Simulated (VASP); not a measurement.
Here is a VASP 6.6.1 calculation.

INCAR

```
ALGO = Normal
DIPOL = 0.5 0.5 0.327
EDIFF = 1E-7
ENCUT = 520
GGA = PE
IDIPOL = 3
ISIF = 2
ISMEAR = 0
ISPIN = 2
IVDW = 12
LASPH = T
LCHARG = F
LDIPOL = T
LORBIT = 11
LREAL = F
LWAVE = F
MAGMOM = 0 0 0 0 2
NBANDS = 23
NELM = 150
PREC = Accurate
SIGMA = 0.05
```

The input KPOINTS:

```
k-points
0
Gamma
  7 7 1
```

The input POSCAR:

```
Si4O
1.0
    3.8333442603      0.0000000000      0.0000000000
    0.0000000000      3.8333442603      0.0000000000
    0.0000000000      0.0000000000     21.1034818054
Si O
4 1
Direct
    0.0000000000      0.5000000000      0.1895421825
    0.0000000000      0.0000000000      0.2537634268
    0.5000000000      0.0000000000      0.3207061911
    0.5000000000      0.5000000000      0.3839879068
    1.0000000000      0.7500000000      0.4882361072
```

Potentials or basis: VASP PAW PBE potentials, release 64 (Si, O).

Run with:

```console
$ cat potpaw_PBE.64/Si/POTCAR potpaw_PBE.64/O/POTCAR > POTCAR
$ mpirun -np 1 vasp_std > vasp.out
```

(1) What does it give for the net moment?

(2) Predict the dispersion energy per atom.

(3) What does it give for the largest force?

(4) Estimate the site moments.

Answers

(1) 1.40 μB per cell.

(2) -0.201 eV.

(3) 1.477 eV/Å.

(4) Si -0.03, -0.01, -0.00 (each value once); O +1.25 μB.

The PBE+D3(BJ) single point behind this (5 atoms in its input) took 22 min on one MPI rank of Intel Xeon 6975P-C. The host was shared with other jobs, which can slow a run.
